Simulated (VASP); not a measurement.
# Sn4CO5 in VASP: single point with PBE+D3(BJ)

Aim: the single point of Sn4CO5 with PBE+D3(BJ).

All numbers are computed with VASP 6.6.1; they aren't measurements. Logs are shortened: lines on timing, memory, paths and dates and some standing lists are left out, and cuts for length are marked.

**1. The cell of the first run**

The cell holds a slab with vacuum, 10 atoms: a = 3.836 Å, b = 6.114 Å, c = 23.272 Å, α = 90.00°, β = 90.00°, γ = 90.00°.

**2. Single point, PBE+D3(BJ)**

INCAR reads:

```
SYSTEM = Sn4CO5
ALGO = Normal
DIPOL = 0.5 0.5 0.318
EDIFF = 1E-6
ENCUT = 520
GGA = PE
IDIPOL = 3
ISIF = 2
ISMEAR = 0
IVDW = 12
LASPH = .TRUE.
LCHARG = .FALSE.
LDIPOL = .TRUE.
LREAL = .FALSE.
LWAVE = .FALSE.
NBANDS = 56
NELM = 100
PREC = Accurate
SIGMA = 0.1
```

KPOINTS reads:

```
k-points
0
G
  7 5 1
  0 0 0
```

POSCAR reads:

```
Sn4CO5
1.0
    3.8363720854      0.0000000000      0.0000000000
    0.0000000000      6.1139355937      0.0000000000
    0.0000000000      0.0000000000     23.2716647157
O Sn C
5 4 1
Direct
    0.0000000000      0.3937311051      0.1718828476
    0.5000000000      0.5905966576      0.2360622870
    0.0000000000      0.7891442786      0.2999263603
    0.5000000000      0.9914786678      0.3618849282
    0.7500000000      1.7414786678      0.4950941351
    0.5000000000      0.2462583311      0.2031056929
    0.0000000000      0.7380694316      0.2048394417
    0.5000000000      0.6484830883      0.3341121374
    0.0000000000      0.1189669940      0.3308043554
    0.7500000000      1.7414786678      0.5445104538
```

Potentials or basis: VASP PAW PBE potentials, release 64 (O, Sn_d, C).

Command:

```console
$ cat potpaw_PBE.64/O/POTCAR potpaw_PBE.64/Sn_d/POTCAR potpaw_PBE.64/C/POTCAR > POTCAR
$ mpirun -np 1 vasp_std > vasp.out
```

OUTCAR:

```text
SYSTEM = Sn4CO5
   EDIFF = 1E-6
   ENCUT = 520
   GGA = PE
   ISIF = 2
   ISMEAR = 0
   IVDW = 12
   LASPH = .TRUE.
   LREAL = .FALSE.
   NELM = 100
   PREC = Accurate
 IVDW          = 12

 ion  position               nearest neighbor table
   1  0.000  0.394  0.172-   6 2.24   6 2.24   7 2.24
   2  0.500  0.591  0.236-   7 2.24   7 2.24   6 2.24   8 2.31
   3  0.000  0.789  0.300-   9 2.14   7 2.23   8 2.25   8 2.25
   4  0.500  0.991  0.362-   9 2.19   9 2.19   8 2.19
   5  0.750  0.741  0.495-  10 1.15
   6  0.500  0.246  0.203-   1 2.24   1 2.24   2 2.24   7 3.57   7 3.57   9 3.62   9 3.62   7 3.65
                             7 3.65
   7  0.000  0.738  0.205-   3 2.23   2 2.24   2 2.24   1 2.24   6 3.57   6 3.57   8 3.61   8 3.61
                             6 3.65   6 3.65   9 3.74
   8  0.500  0.648  0.334-   4 2.19   3 2.25   3 2.25   2 2.31   9 3.46   9 3.46   7 3.61   7 3.61

   9  0.000  0.119  0.331-   3 2.14   4 2.19   4 2.19   8 3.46   8 3.46   6 3.62   6 3.62   7 3.74

  10  0.750  0.741  0.545-   5 1.15

  LATTYP: Found a simple orthorhombic cell.
 ALAT       =     3.8363720854
 B/A-ratio  =     1.5936763843
 C/A-ratio  =     6.0660603814

  Lattice vectors:

 A1 = (   3.8363720854,   0.0000000000,   0.0000000000)
 A2 = (   0.0000000000,   6.1139355937,   0.0000000000)
 A3 = (   0.0000000000,   0.0000000000,  23.2716647157)

Analysis of symmetry for initial positions (statically):
=====================================================================
 Subroutine PRICEL returns:
 Original cell was already a primitive cell.

 Routine SETGRP: Setting up the symmetry group for a
 simple orthorhombic supercell.

 Subroutine GETGRP returns: Found  1 space group operations
 (whereof  1 operations were pure point group operations)
 out of a pool of  8 trial point group operations.

The static configuration has the point symmetry C_1 .

Analysis of symmetry for dynamics (positions and initial velocities):
=====================================================================
 Subroutine PRICEL returns:
 Original cell was already a primitive cell.

 Routine SETGRP: Setting up the symmetry group for a
 simple orthorhombic supercell.

 Subroutine GETGRP returns: Found  1 space group operations
 (whereof  1 operations were pure point group operations)
 out of a pool of  8 trial point group operations.

The dynamic configuration has the point symmetry C_1 .

 Subroutine INISYM returns: Found  1 space group operations
 (whereof  1 operations are pure point group operations),
[... 121 lines left out ...]
   EFERMI_NEDOS =   21; number of points for ismear=-14 and -15
   IALGO  =     38    algorithm
   IMIX   =      4    mixing-type and parameters
     AMIX     =   0.40;   BMIX     =  1.00
     AMIX_MAG =   1.60;   BMIX_MAG =  1.00
  volume/ion in A,a.u.               =      54.58       368.35
  Fermi-wavevector in a.u.,A,eV,Ry     =   0.897703  1.696413 10.964535  0.805871
  Thomas-Fermi vector in A             =   2.020320
   LORBIT       =      0    0 simple, 1 ext, 2 COOP (PROOUT), +10 PAW based schemes
   GGA     = PE    functional components
   LHFCALC =     F    Hartree Fock is set to
   AEXX    =    0.0000 exact exchange contribution
   IVDW    =    12    specifies the selected vdW correction
   LEPSILON=     F    determine dielectric tensor
   LRPA    =     F    only Hartree local field effects (RPA)
 non-spin polarized calculation
 Gauss-broadening in eV      SIGMA  =   0.10
  energy-cutoff  :      520.00
  volume of cell :      545.84
 maximum number of plane-waves:     14732
 NGX is ok and might be reduce to    30

 dipolmoment           0.000000      0.000000      0.000016 electrons x Angstroem

 number of electron      90.0000015 magnetization

 dipolmoment           0.000000      0.000000     -0.009220 electrons x Angstroem

 Free energy of the ion-electron system (eV)
  ---------------------------------------------------
  ext. energy  EPLUGINS =         0.00000000
  ---------------------------------------------------
  free energy    TOTEN  =       -59.06730235 eV

  energy without entropy =      -59.06730235  energy(sigma->0) =      -59.06730235

 E-fermi :  -0.8970     XC(G=0):  -3.8851

 val. band max:       -1.3610800125   @ k =   0.0000   0.0000   0.0000
 cond. band min:      -0.4649990180   @ k =   0.0000   0.2000   0.0000
 fundamental gap:      0.8960809944
 Fermi energy:        -0.8970299514

 k-point     1 :       0.0000    0.0000    0.0000
  band No.  band energies     occupation
      1     -26.2451      2.00000
      2     -23.0446      2.00000
      3     -22.9186      2.00000
      4     -22.8870      2.00000
      5     -22.8415      2.00000
      6     -22.7806      2.00000
[... 1051 lines left out ...]
     55       3.7676      0.00000
     56       4.3560      0.00000

------------------------ aborting loop because EDIFF is reached ----------------------------------------

 vacuum level on the upper side and lower side of the slab       (xc-potential included)        -0.181        -0.113

 Edisp (eV)   -1.29136

 E8    (eV) :    -0.5697

  FORCE on cell =-STRESS in cart. coord.  units (eV):
  Direction    XX          YY          ZZ          XY          YZ          ZX
  --------------------------------------------------------------------------------------
  -------------------------------------------------------------------------------------
  Total      -4.61089    -1.53587    -0.89244    -0.01038     0.01115     0.03920
  in kB     -13.53400    -4.50811    -2.61952    -0.03047     0.03272     0.11505
  external pressure =       -6.89 kB  Pullay stress =        0.00 kB

 VOLUME and BASIS-vectors are now :
 -----------------------------------------------------------------------------
  energy-cutoff  :      520.00
  volume of cell :      545.84
      direct lattice vectors                 reciprocal lattice vectors
     3.836372085  0.000000000  0.000000000     0.260662933  0.000000000  0.000000000
     0.000000000  6.113935594  0.000000000     0.000000000  0.163560768  0.000000000
     0.000000000  0.000000000 23.271664716     0.000000000  0.000000000  0.042970712

 POSITION                                       TOTAL-FORCE (eV/Angst)
 -----------------------------------------------------------------------------------
      0.00000      2.40725      4.00000         0.000158     -0.332462      0.307376
      1.91819      3.61087      5.49356         0.000243     -0.246563      0.368287
      0.00000      4.82478      6.97979        -0.003203     -0.001666     -0.002261
      1.91819      6.06184      8.42166        -0.008608      0.010113      0.030914
      2.87728      4.53335     11.52166         0.018357     -0.013230      0.709610
      1.91819      1.50561      4.72661         0.000075      1.262818     -0.107464
      0.00000      4.51251      4.76695        -0.000464     -0.680307     -0.630335
      1.91819      3.96478      7.77535        -0.001100     -0.082579      0.070947
      0.00000      0.72736      7.69837        -0.000022      0.076416     -0.009652
      2.87728      4.53335     12.67166        -0.005436      0.007461     -0.737423
 -----------------------------------------------------------------------------------
    total drift:                               -0.000019      0.000334     -0.000088

  FREE ENERGIE OF THE ION-ELECTRON SYSTEM (eV)
  ---------------------------------------------------
  free  energy   TOTEN  =       -60.3586614657 eV

  energy  without entropy=      -60.3586614656  energy(sigma->0) =      -60.35866147

 vacuum level on the upper side and lower side of the slab         3.152         3.222
```

OSZICAR:

```text
N       E                     dE             d eps       ncg     rms          rms(c)
DAV:   1     0.939665080878E+03    0.93967E+03   -0.41551E+04  2224   0.154E+03
DAV:   2     0.112011990578E+03   -0.82765E+03   -0.80316E+03  2296   0.390E+02
DAV:   3    -0.571076821788E+02   -0.16912E+03   -0.16644E+03  2472   0.194E+02
[... 18 lines left out ...]
DAV:  22    -0.590672918562E+02   -0.92623E-05   -0.52449E-07  1712   0.426E-03    0.783E-04
DAV:  23    -0.590672984678E+02   -0.66115E-05   -0.44937E-07  1712   0.382E-03    0.388E-04
DAV:  24    -0.590672999133E+02   -0.14456E-05   -0.13570E-07  1680   0.208E-03    0.343E-04
DAV:  25    -0.590673018792E+02   -0.19659E-05   -0.12173E-07  1552   0.148E-03    0.219E-04
DAV:  26    -0.590673023465E+02   -0.46727E-06   -0.25969E-08  1568   0.106E-03
   1 F= -.60358661E+02 E0= -.60358661E+02  d E =-.397076E-10
```

stdout:

```text
POSCAR found type information on POSCAR O SnC
 POSCAR found :  3 types and      10 ions
 scaLAPACK will be used
 LDA part: xc-table for (Slater+PW92), standard interpolation
 POSCAR, INCAR and KPOINTS ok, starting setup
 FFT: planning ... GRIDC
 FFT: planning ... GRID_SOFT
 FFT: planning ... GRID
 WAVECAR not read
 entering main loop
```

It took 27 min on 1 thread of Intel Xeon Platinum 8488C (Sapphire Rapids), shared host; peak memory 0.84 GiB.

What came out:

```
Free energy                : -60.3587 eV
Largest force              : 1.267 eV/Å
Band gap on the k mesh     : 0.90 eV (least direct gap 0.94 eV)
Dispersion energy per atom : -0.129 eV
```

Forces on the atoms (eV/Å):
```
O    0.000 -0.332  0.307
O    0.000 -0.247  0.368
O   -0.003 -0.002 -0.002
O   -0.009  0.010  0.031
O    0.018 -0.013  0.710
Sn   0.000  1.263 -0.107
Sn   0.000 -0.680 -0.630
Sn  -0.001 -0.083  0.071
Sn   0.000  0.076 -0.010
C   -0.005  0.007 -0.737
```

Caveat: spin-orbit coupling is left out, which moves the levels of the heavy elements.
